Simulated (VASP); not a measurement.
# ZnS (P6_3mc) in VASP: notebook, part 3 of 3

VASP 6.6.1. The steps go on from the part before.

### Step 6. Relaxation of cell and atoms, PBE, target pressure 10 GPa, at which the enthalpy is minimised

INCAR

```
SYSTEM = ZnS
  ALGO = Normal
  EDIFF = 1E-7
  EDIFFG = -0.01
  ENCUT = 500
  GGA = PE
  GGA_COMPAT = .False.
  IBRION = 2
  ISIF = 3
  ISMEAR = 0
  LASPH = .True.
  LCHARG = .False.
  LREAL = .False.
  LWAVE = .False.
  NELM = 120
  NELMIN = 4
  NSW = 80
  PREC = Accurate
  PSTRESS = 100.0
  SIGMA = 0.01
```

KPOINTS

```
k-points
0
Gamma
  6 6 4
  0 0 0
```

POSCAR

```
ZnS
1.0
    3.8110000000      0.0000000000      0.0000000000
   -1.9055000000      3.3004230000      0.0000000000
    0.0000000000      0.0000000000      6.2340000000
Zn S
2 2
Direct
    0.3333333333      0.6666666667      0.0000000000
    0.6666666667      0.3333333333      0.5000000000
    0.3333333333      0.6666666667      0.3850000000
    0.6666666667      0.3333333333      0.8850000000
```

Potentials or basis: VASP PAW PBE potentials, release 64 (Zn, S).

On the command line:

```
$ cat potpaw_PBE.64/Zn/POTCAR potpaw_PBE.64/S/POTCAR > POTCAR
$ mpirun -np 1 vasp_std > vasp.out
```

OUTCAR:

```text
SYSTEM = ZnS
   EDIFF = 1E-7
   EDIFFG = -0.01
   ENCUT = 500
   GGA = PE
   IBRION = 2
   ISIF = 3
   ISMEAR = 0
   LASPH = .True.
   LREAL = .False.
   NELM = 120
   NELMIN = 4
   NSW = 80
   PREC = Accurate
   PSTRESS = 100.0

 ion  position               nearest neighbor table
   1  0.333  0.667  0.000-   4 2.31   4 2.31   4 2.31   3 2.40
   2  0.667  0.333  0.500-   3 2.31   3 2.31   3 2.31   4 2.40
   3  0.333  0.667  0.385-   2 2.31   2 2.31   2 2.31   1 2.40
   4  0.667  0.333  0.885-   1 2.31   1 2.31   1 2.31   2 2.40

  LATTYP: Found a hexagonal cell.
 ALAT       =     3.8110000000
 C/A-ratio  =     1.6357911309

  Lattice vectors:

 A1 = (   3.8110000000,   0.0000000000,   0.0000000000)
 A2 = (  -1.9055000000,   3.3004230000,   0.0000000000)
 A3 = (   0.0000000000,   0.0000000000,   6.2340000000)

Analysis of symmetry for initial positions (statically):
=====================================================================
 Subroutine PRICEL returns:
 Original cell was already a primitive cell.

 Routine SETGRP: Setting up the symmetry group for a
 hexagonal supercell.

 Subroutine GETGRP returns: Found 12 space group operations
 (whereof  6 operations were pure point group operations)
 out of a pool of 24 trial point group operations.

The static configuration has the point symmetry C_3v.
 The point group associated with its full space group is C_6v.

Analysis of symmetry for dynamics (positions and initial velocities):
[... 157 lines left out ...]
  ---------------------------------------------------
  ext. energy  EPLUGINS =         0.00000000
  ---------------------------------------------------
  free energy    TOTEN  =       -13.65032111 eV

  energy without entropy =      -13.65032111  energy(sigma->0) =      -13.65032111

 E-fermi :   2.2508     XC(G=0):  -9.6507

 val. band max:        2.1637339092   @ k =   0.0000   0.0000   0.0000
 cond. band min:       4.4164932889   @ k =   0.0000   0.0000   0.0000
 fundamental gap:      2.2527593796
 Fermi energy:         2.2507742689

 k-point     1 :       0.0000    0.0000    0.0000
  band No.  band energies     occupation
      1     -11.0298      2.00000
      2     -10.1066      2.00000
      3      -4.2062      2.00000
      4      -4.2062      2.00000
      5      -4.1419      2.00000
      6      -4.1419      2.00000
[... 629 lines left out ...]
  energy  without entropy=      -13.4274986228  energy(sigma->0) =      -13.42749862

  enthalpy is  TOTEN    =        -8.9231940903 eV   P V=        4.5043045325

[... ionic steps 4 to 7 ...]

--------------------------------------- Ionic step        8  -------------------------------------------

 number of electron      36.0000012 magnetization

------------------------ aborting loop because EDIFF is reached ----------------------------------------
[... 75 lines left out ...]
--------------------------------------- Ionic step       10  -------------------------------------------

 number of electron      36.0000014 magnetization

 Free energy of the ion-electron system (eV)
  ---------------------------------------------------
  ext. energy  EPLUGINS =         0.00000000
  ---------------------------------------------------
  free energy    TOTEN  =       -13.44628987 eV

  energy without entropy =      -13.44628987  energy(sigma->0) =      -13.44628987

 E-fermi :   3.0585     XC(G=0): -10.0441

 val. band max:        3.0000344967   @ k =   0.0000   0.0000   0.0000
 cond. band min:       5.5770363387   @ k =   0.0000   0.0000   0.0000
 fundamental gap:      2.5770018419
 Fermi energy:         3.0585490409

 k-point     1 :       0.0000    0.0000    0.0000
  band No.  band energies     occupation
      1     -10.8304      2.00000
      2      -9.7355      2.00000
      3      -3.7553      2.00000
      4      -3.7283      2.00000
      5      -3.7283      2.00000
      6      -3.6304      2.00000
[... 549 lines left out ...]
  energy  without entropy=      -13.4462898668  energy(sigma->0) =      -13.44628987

  enthalpy is  TOTEN    =        -8.9353739506 eV   P V=        4.5109159161

 reached required accuracy - stopping structural energy minimisation
```

OSZICAR:

```text
N       E                     dE             d eps       ncg     rms          rms(c)
DAV:   1     0.239847719087E+03    0.23985E+03   -0.17228E+04   924   0.195E+03
[... 114 lines left out ...]
DAV:   3    -0.134465692422E+02    0.77322E-03   -0.17567E-03  1038   0.333E-01    0.128E-01
DAV:   4    -0.134463180030E+02    0.25124E-03   -0.23148E-04  1002   0.124E-01    0.608E-02
DAV:   5    -0.134462898397E+02    0.28163E-04   -0.38438E-05  1428   0.146E-01    0.182E-02
DAV:   6    -0.134462894194E+02    0.42030E-06   -0.31681E-05  1002   0.625E-02    0.594E-03
DAV:   7    -0.134462900564E+02   -0.63697E-06   -0.39777E-06  1016   0.163E-02    0.554E-03
DAV:   8    -0.134462898664E+02    0.19001E-06   -0.58321E-07  1014   0.885E-03    0.906E-04
DAV:   9    -0.134462898668E+02   -0.36653E-09   -0.17374E-08   492   0.110E-03
  10 F= -.89353740E+01 E0= -.89353740E+01  d E =-.454432E-03
```

Wall time 7.3 min (1 thread of Intel Xeon 8481C, shared host); peak memory 0.2 GiB.

Results:

| Item | Value |
| --- | --- |
| Free energy | -13.4463 eV |
| Relaxed volume | 18.07 Å³/atom |
| Relaxed cell | a = 3.701 Å, b = 3.701 Å, c = 6.094 Å, α = 90.00°, β = 90.00°, γ = 120.00° |
| Space group after relaxing (to 0.1 Å) | P6_3mc (No. 186) |
| Energy change on relaxing (the run minimises the enthalpy) | +51.0 meV/atom |
| Ionic steps | 10 |
| Pressure after relaxing | 10.0 GPa |
| Largest force after relaxing | 0.003 eV/Å |
| Band gap on the k mesh | 2.58 eV |

Forces in eV/Å, atoms in the order of the input:
```
Zn   0.000  0.000  0.003
Zn   0.000  0.000  0.003
S    0.000  0.000 -0.003
S    0.000  0.000 -0.003
```

Step by step:
| step | energy change (eV) | largest force (eV/Å) | pressure (GPa) | volume (Å³) |
| --- | --- | --- | --- | --- |
| 1 | 0.0000 | 0.3239 | 2.50 | 78.41 |
| 2 | 0.5281 | 0.1295 | 16.79 | 68.45 |
| 3 | 0.2228 | 0.2511 | 10.29 | 72.17 |
| 4 | 0.2101 | 0.0337 | 10.06 | 72.27 |
| 5 | 0.2105 | 0.0472 | 10.07 | 72.26 |
| 6 | 0.2011 | 0.0326 | 9.90 | 72.37 |
| 7 | 0.1837 | 0.0079 | 9.51 | 72.61 |
| 8 | 0.1860 | 0.0013 | 9.57 | 72.57 |
| 9 | 0.2236 | 0.0085 | 10.48 | 71.97 |
| 10 | 0.2040 | 0.0033 | 10.01 | 72.27 |

Final structure:
```
Zn S
1.0
     3.70058    0.00000    0.00000
    -1.85029    3.20480    0.00000
     0.00000    0.00000    6.09403
Zn S
2 2
Direct
  0.33333 0.66667 0.00598
  0.66667 0.33333 0.50598
  0.33333 0.66667 0.37902
  0.66667 0.33333 0.87902
```

Levels at points of the mesh, in eV from the valence-band top:
```csv
k point,band 15,band 16,band 17,band 18,band 19,band 20,band 21,band 22
"(0.00, 0.00, 0.00)",-1.02,-0.12,0.00,0.00,2.58,3.28,6.25,6.25
"(0.50, 0.00, 0.00)",-3.70,-2.55,-1.97,-1.01,3.58,4.44,5.01,6.82
"(0.00, 0.00, 0.50)",-0.54,-0.54,-0.54,-0.54,3.81,3.81,6.73,6.73
"(0.50, 0.00, 0.50)",-1.88,-1.88,-1.84,-1.84,3.53,3.53,5.15,5.15
```

Caveat: the cell is relaxed towards a set pressure, so the run minimises the enthalpy, not the energy. Expect the measured gap to be larger: semilocal functionals such as PBE lack the derivative discontinuity.

### Step 7. Overview

| task | cell | gap on the mesh (eV) | pressure (GPa) |
| --- | --- | --- | --- |
| relaxation of cell and atoms | relaxed to 2 GPa from a = 3.811, b = 3.811, c = 6.234 Å, angles 90.0, 90.0, 120.0°, 4 atoms, atomic positions A | 2.19 | 2.0 |
| single point | a = 3.887, b = 3.887, c = 6.367 Å, angles 90.0, 90.0, 120.0°, 4 atoms, atomic positions B | 1.95 | -1.9 |
| relaxation of cell and atoms | relaxed to -2 GPa from a = 3.811, b = 3.811, c = 6.234 Å, angles 90.0, 90.0, 120.0°, 4 atoms, atomic positions A | 1.94 | -2.0 |
| relaxation of cell and atoms | relaxed from a = 3.811, b = 3.811, c = 6.234 Å, angles 90.0, 90.0, 120.0°, 4 atoms, atomic positions A | 2.07 | 0.0 |
| relaxation of cell and atoms | relaxed to 10 GPa from a = 3.811, b = 3.811, c = 6.234 Å, angles 90.0, 90.0, 120.0°, 4 atoms, atomic positions A | 2.58 | 10.0 |

Alike in all rows: level PBE; potentials or basis VASP PAW PBE potentials, release 64 (Zn, S); no spin polarisation; k mesh 6 × 6 × 4; cutoff (eV) 500; smearing gaussian 0.01 eV.

Caveats: the cell is relaxed towards a set pressure, so the run minimises the enthalpy, not the energy (at least some runs).

Total energies depend on the potentials used, so only differences within one code and one set of settings carry meaning.
